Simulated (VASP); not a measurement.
Here is a VASP 6.6.1 calculation.

File INCAR:

```
SYSTEM = SiB5
  PREC = Accurate
  ENCUT = 500
  EDIFF = 1E-6
  ISMEAR = 0
  SIGMA = 0.1
  LREAL = .FALSE.
  LASPH = .TRUE.
  NELM = 120
  ALGO = Normal
  ISIF = 2
  LWAVE = .FALSE.
  LCHARG = .TRUE.
  GGA = PE
  LELF = .TRUE.
  LVHAR = .TRUE.
  NBANDS = 18
  GGA_COMPAT = .FALSE.
```

KPOINTS

```
regular mesh
0
G
  6 6 6
  0 0 0
```

File POSCAR:

```
SiB5
1.0
    0.0000000000      2.7877992008      2.7877992008
    2.7877992008      0.0000000000      2.7877992008
    2.7877992008      2.7877992008      0.0000000000
Si B
1 5
Direct
    0.0000000000      0.0000000000      0.0000000000
    0.2500000000      0.2500000000      0.2500000000
    0.1394533490      0.6201822170      0.6201822170
    0.6201822170      0.6201822170      0.6201822170
    0.6201822170      0.6201822170      0.1394533490
    0.6201822170      0.1394533490      0.6201822170
```

Potentials or basis: VASP PAW PBE potentials, release 64 (Si, B).

Run with:

```bash
$ cat potpaw_PBE.64/Si/POTCAR potpaw_PBE.64/B/POTCAR > POTCAR
$ mpirun -np 1 vasp_std > vasp.out
```

Task: What does it give for the band gap on the k mesh?

Result: Zero (an odd number of electrons rules out a gap without spin polarisation).

Task: What does it give for the pressure?

Result: -0.4 GPa.

Task: Estimate the largest force.

Result: 0.008 eV/Å.

Forces in eV/Å, atoms in the order of the input:
```
Si   0.000  0.000  0.000
B    0.000  0.000  0.000
B   -0.005  0.005  0.005
B   -0.005 -0.005 -0.005
B    0.005  0.005 -0.005
B    0.005 -0.005  0.005
```

Caveat: an odd number of electrons without spin polarisation forces a metal; a magnetic or distorted state may lie lower.

Time and hardware: the PBE single point behind this (6 atoms in its input) needed 19 s of wall time on one MPI rank of Intel Xeon 8481C. The host was shared with other jobs.
